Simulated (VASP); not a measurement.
# HfW8C8 in VASP: single point with PBEsol

Aim: the single point of HfW8C8 with PBEsol.

Everything below comes from runs of VASP 6.6.1. Logs are shortened: lines on timing, memory, paths and dates and some standing lists are left out, and cuts for length are marked.

## Step 1: The cell of the first run

The cell holds a slab with vacuum, 17 atoms: a = 5.808 Å, b = 5.659 Å, c = 16.191 Å, α = 90.00°, β = 90.00°, γ = 90.00°.

## Step 2: Single point, PBEsol

Input file INCAR:

```
PREC = Accurate
ENCUT = 520
EDIFF = 1E-6
ISMEAR = 0
SIGMA = 0.05
LREAL = F
LASPH = T
NELM = 120
ALGO = Normal
ISIF = 2
LWAVE = F
LCHARG = T
GGA = PS
LELF = T
LVHAR = T
NBANDS = 91
GGA_COMPAT = F
NELMDL = -8
```

Input file KPOINTS:

```
regular mesh
0
Gamma
  4 4 1
```

Input file POSCAR:

```
HfW8C8
1.0
    5.8078000000      0.0000000000      0.0000000000
    0.0000000000      5.6586000000      0.0000000000
    0.0000000000      0.0000000000     16.1914190000
W C Hf
8 8 1
Direct
    0.0000000000      0.0000000000      0.0617611094
    0.2533804539     -0.0037284841      0.2071731329
    0.0000000000      0.5000000000      0.0617611094
    0.2482724956      0.4878636058      0.2151001713
    0.5000000000      0.0000000000      0.0617611094
    0.7491936706     -0.0107180221      0.2136987499
    0.5000000000      0.5000000000      0.0617611094
    0.7544264610      0.4970955713      0.2180663721
   -0.0026912084      0.2486798855      0.1578621985
    0.4094643411      0.1985132365      0.3071699892
    0.0010103654      0.7490326229      0.1562819170
    0.0544481559      0.6140520623      0.3105250380
    0.5064985020      0.2474640370      0.1565985044
    0.6383401632      0.2416949422      0.3124409911
    0.5012507318      0.7332400240      0.1630722422
    0.8988682462      0.7826345739      0.3186664492
    1.0069859499      0.1539310077      0.3442894042
```

Potentials or basis: VASP PAW PBE potentials, release 64 (W_sv, C, Hf_pv).

The run is started by

```
cat potpaw_PBE.64/W_sv/POTCAR potpaw_PBE.64/C/POTCAR potpaw_PBE.64/Hf_pv/POTCAR > POTCAR
mpirun -np 1 vasp_std > vasp.out
```

OUTCAR:

```text
PREC = Accurate
   ENCUT = 520
   EDIFF = 1E-6
   ISMEAR = 0
   LREAL = F
   LASPH = T
   NELM = 120
   ISIF = 2
   GGA = PS
   NELMDL = -8

 ion  position               nearest neighbor table
   1  0.000  0.000  0.062-  11 2.09   9 2.10   2 2.78   3 2.83   3 2.83   6 2.86   5 2.90   5 2.90

   2  0.253  0.996  0.207-  10 2.18  11 2.19  15 2.19  13 2.20   9 2.21   5 2.76   1 2.78   4 2.78
                            17 2.79   4 2.88   6 2.88   6 2.93
   3  0.000  0.500  0.062-  11 2.08   9 2.11   1 2.83   1 2.83   4 2.87   7 2.90   7 2.90   8 2.91

   4  0.248  0.488  0.215-  12 2.04  15 2.19   9 2.19  13 2.24  11 2.27  10 2.40   2 2.78   8 2.87
                             3 2.87   2 2.88   7 2.88   8 2.94  17 3.15
   5  0.500  0.000  0.062-  13 2.08  15 2.23   2 2.76   7 2.83   7 2.83   6 2.85   1 2.90   1 2.90

   6  0.749  0.989  0.214-  15 2.20  11 2.20  13 2.23  14 2.24  16 2.24   9 2.25  17 2.75  10 2.75
                             8 2.79   5 2.85   1 2.86   8 2.87   2 2.88   2 2.93
   7  0.500  0.500  0.062-  13 2.10  15 2.11   5 2.83   5 2.83   4 2.88   3 2.90   3 2.90   8 2.93

   8  0.754  0.497  0.218-  15 2.18  14 2.21   9 2.22  13 2.25  11 2.25  12 2.39  16 2.44   6 2.79
                             4 2.87   6 2.87   3 2.91   7 2.93   4 2.94  17 3.18
   9  0.997  0.249  0.158-   1 2.10   3 2.11   4 2.19   2 2.21   8 2.22   6 2.25
  10  0.409  0.199  0.307-  14 1.35   2 2.18   4 2.40  17 2.43   6 2.75
  11  0.001  0.749  0.156-   3 2.08   1 2.09   2 2.19   6 2.20   8 2.25   4 2.27
  12  0.054  0.614  0.311-  16 1.32   4 2.04   8 2.39  17 2.67
  13  0.506  0.247  0.157-   5 2.08   7 2.10   2 2.20   6 2.23   4 2.24   8 2.25
  14  0.638  0.242  0.312-  10 1.35   8 2.21   6 2.24  17 2.26
  15  0.501  0.733  0.163-   7 2.11   8 2.18   4 2.19   2 2.19   6 2.20   5 2.23
  16  0.899  0.783  0.319-  12 1.32  17 2.23   6 2.24   8 2.44
  17  0.007  0.154  0.344-  16 2.23  14 2.26  10 2.43  12 2.67   6 2.75   2 2.79   4 3.15   8 3.18

  LATTYP: Found a simple orthorhombic cell.
 ALAT       =     5.6586000000
 B/A-ratio  =     1.0263669459
 C/A-ratio  =     2.8613824974

  Lattice vectors:

 A1 = (   0.0000000000,  -5.6586000000,   0.0000000000)
 A2 = (   5.8078000000,   0.0000000000,   0.0000000000)
 A3 = (   0.0000000000,   0.0000000000,  16.1914190000)

Analysis of symmetry for initial positions (statically):
=====================================================================
 Subroutine PRICEL returns:
 Original cell was already a primitive cell.

 Routine SETGRP: Setting up the symmetry group for a
 simple orthorhombic supercell.

 Subroutine GETGRP returns: Found  1 space group operations
 (whereof  1 operations were pure point group operations)
 out of a pool of  8 trial point group operations.

The static configuration has the point symmetry C_1 .

Analysis of symmetry for dynamics (positions and initial velocities):
[... 140 lines left out ...]
   EFERMI =   0.00;   METHOD = LEGACY
   ISMEAR =     0;   SIGMA  =   0.05  broadening in eV -4-tet -1-fermi 0-gaus
   EFERMI_NEDOS =   21; number of points for ismear=-14 and -15
   IALGO  =     38    algorithm
   IMIX   =      4    mixing-type and parameters
     AMIX     =   0.40;   BMIX     =  1.00
     AMIX_MAG =   1.60;   BMIX_MAG =  1.00
  volume/ion in A,a.u.               =      31.30       211.23
  Fermi-wavevector in a.u.,A,eV,Ry     =   1.082879  2.046344 15.954555  1.172627
  Thomas-Fermi vector in A             =   2.218931
   LORBIT       =      0    0 simple, 1 ext, 2 COOP (PROOUT), +10 PAW based schemes
   GGA     = PS    functional components
   LHFCALC =     F    Hartree Fock is set to
   AEXX    =    0.0000 exact exchange contribution
   IVDW    =     0    specifies the selected vdW correction
   LEPSILON=     F    determine dielectric tensor
   LRPA    =     F    only Hartree local field effects (RPA)
 non-spin polarized calculation
 Gauss-broadening in eV      SIGMA  =   0.05
  energy-cutoff  :      520.00
  volume of cell :      532.12
 maximum number of plane-waves:     14378
 NGX is ok and might be reduce to    48

 number of electron     153.9999998 magnetization

 Free energy of the ion-electron system (eV)
  ---------------------------------------------------
  ext. energy  EPLUGINS =         0.00000000
  ---------------------------------------------------
  free energy    TOTEN  =      -181.20155337 eV

  energy without entropy =     -181.18247254  energy(sigma->0) =     -181.19201296

 E-fermi :   1.1181     XC(G=0):  -6.1878

 val. band max:        1.1018261284   @ k =   0.0000   0.2500   0.0000
 cond. band min:       1.1298003947   @ k =   0.5000   0.2500   0.0000
 fundamental gap:      0.0279742663
 Fermi energy:         1.1181143028

 k-point     1 :       0.0000    0.0000    0.0000
  band No.  band energies     occupation
      1     -73.2870      2.00000
      2     -73.1388      2.00000
      3     -73.0837      2.00000
      4     -73.0515      2.00000
      5     -73.0448      2.00000
      6     -73.0234      2.00000
[... 909 lines left out ...]
     88       2.1986      0.00000
     89       2.5389      0.00000
 [bands above 89 left out]

------------------------ aborting loop because EDIFF is reached ----------------------------------------

  FORCE on cell =-STRESS in cart. coord.  units (eV):
  Direction    XX          YY          ZZ          XY          YZ          ZX
  --------------------------------------------------------------------------------------
  -------------------------------------------------------------------------------------
  Total      -27.9676790    -13.6362639     -0.4158432     -2.1558028      3.3957346      0.1555058
  in kB      -84.2095700    -41.0582488     -1.2520875     -6.4910365     10.2244218      0.4682219
  external PRESSURE =     -42.1733021 kB  Pullay stress =       0.0000000 kB

 VOLUME and BASIS-vectors are now :
 -----------------------------------------------------------------------------
  energy-cutoff  :      520.00
  volume of cell :      532.12
      direct lattice vectors                 reciprocal lattice vectors
     5.807800000  0.000000000  0.000000000     0.172182238  0.000000000  0.000000000
     0.000000000  5.658600000  0.000000000     0.000000000  0.176722157  0.000000000
     0.000000000  0.000000000 16.191419000     0.000000000  0.000000000  0.061761109

 POSITION                                       TOTAL-FORCE (eV/Angst)
 -----------------------------------------------------------------------------------
      0.00000      0.00000      1.00000        -0.501541     -0.138840     -0.287711
      1.47158      5.63750      3.35443         0.010691     -0.056767      0.068501
      0.00000      2.82930      1.00000         0.082864      0.062562      0.294027
      1.44192      2.76062      3.48278         0.145103     -0.178271     -0.715337
      2.90390      0.00000      1.00000        -0.099458     -0.470482      0.123137
      4.35117      5.59795      3.46009        -0.274843      0.259271     -0.373616
[... 9 lines left out ...]
      5.22045      4.42862      5.15966        -0.781458      1.018152     -0.015516
      0.04057      0.87103      5.57453        -0.275784      1.500847     -0.480245
 -----------------------------------------------------------------------------------
    total drift:                                0.000349      0.000426      0.000035

  FREE ENERGIE OF THE ION-ELECTRON SYSTEM (eV)
  ---------------------------------------------------
  free  energy   TOTEN  =      -181.2015533668 eV

  energy  without entropy=     -181.1824725436  energy(sigma->0) =     -181.19201296
```

Wall time 47 min (1 thread of AMD EPYC 7R13, shared host); peak memory 0.76 GiB.

Results:

| Quantity | Value |
| --- | --- |
| Free energy | -181.2016 eV |
| Largest force | 1.869 eV/Å |
| Band gap on the k mesh | zero (bands 77 and 78 overlap by 0.32 eV) |

Forces in eV/Å, atoms in the order of the input:
```
W   -0.502 -0.139 -0.288
W    0.011 -0.057  0.069
W    0.083  0.063  0.294
W    0.145 -0.178 -0.715
W   -0.099 -0.470  0.123
W   -0.275  0.259 -0.374
W    0.247 -0.106  0.485
W    0.127  0.101 -0.652
C    0.078  0.053  0.196
C   -1.070 -0.927  0.370
C    0.153 -0.306  0.067
C    0.498 -1.471  0.227
C   -0.016  0.124 -0.202
C    1.572  0.373  0.941
C    0.108  0.162 -0.045
C   -0.781  1.018 -0.016
Hf  -0.276  1.501 -0.480
```

Caveat: there is no dipole correction, which matters where the two faces differ; the PAW data sets were made with another functional, which shifts forces and pressure a little; spin-orbit coupling is left out, which moves the levels of the heavy elements.

The gap in the log of VASP goes by the Fermi energy; the results here count the filled bands.